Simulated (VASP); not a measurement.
A run of VASP 6.6.1 is set up as follows.

INCAR

```
  PREC = Accurate
  ENCUT = 500
  EDIFF = 1E-6
  ISMEAR = 0
  SIGMA = 0.2
  LREAL = False
  LASPH = True
  NELM = 120
  ALGO = Normal
  ISIF = 2
  LWAVE = False
  LCHARG = False
  GGA = PE
  NBANDS = 45
  GGA_COMPAT = False
```

The input KPOINTS:

```
regular mesh
0
Gamma
  3 3 3
```

File POSCAR:

```
Ga4BAs3
1.0
    0.0000000000      5.6634882120      5.6634882120
    5.6634882120      0.0000000000      5.6634882120
    5.6634882120      5.6634882120      0.0000000000
Ga B As
4 1 3
Direct
    0.3751592395      0.3751592395      0.3751592395
    0.3751592395      0.3751592395      0.8745222814
    0.3751592395      0.8745222814      0.3751592395
    0.8745222814      0.3751592395      0.3751592395
    0.0000000000      0.0000000000      0.0000000000
    0.5000000000      0.5000000000      0.5000000000
    0.2500000000      0.2500000000      0.2500000000
    0.7500000000      0.7500000000      0.7500000000
```

Potentials or basis: VASP PAW PBE potentials, release 64 (Ga_d, B, As).

Run with:

```bash
$ cat potpaw_PBE.64/Ga_d/POTCAR potpaw_PBE.64/B/POTCAR potpaw_PBE.64/As/POTCAR > POTCAR
$ mpirun -np 1 vasp_std > vasp.out
```

(1) Estimate the band gap on the k mesh.

(2) Estimate the pressure.

Answers

(1) zero (bands 35 and 36 overlap by 0.25 eV).

(2) 0.3 GPa.

Caveat: semilocal functionals underestimate gaps, and a narrow one can read as zero.

The PBE single point behind this (8 atoms in its input) took 3.2 min of wall time on one MPI rank of Intel Xeon (Emerald Rapids). The host was shared with other jobs.
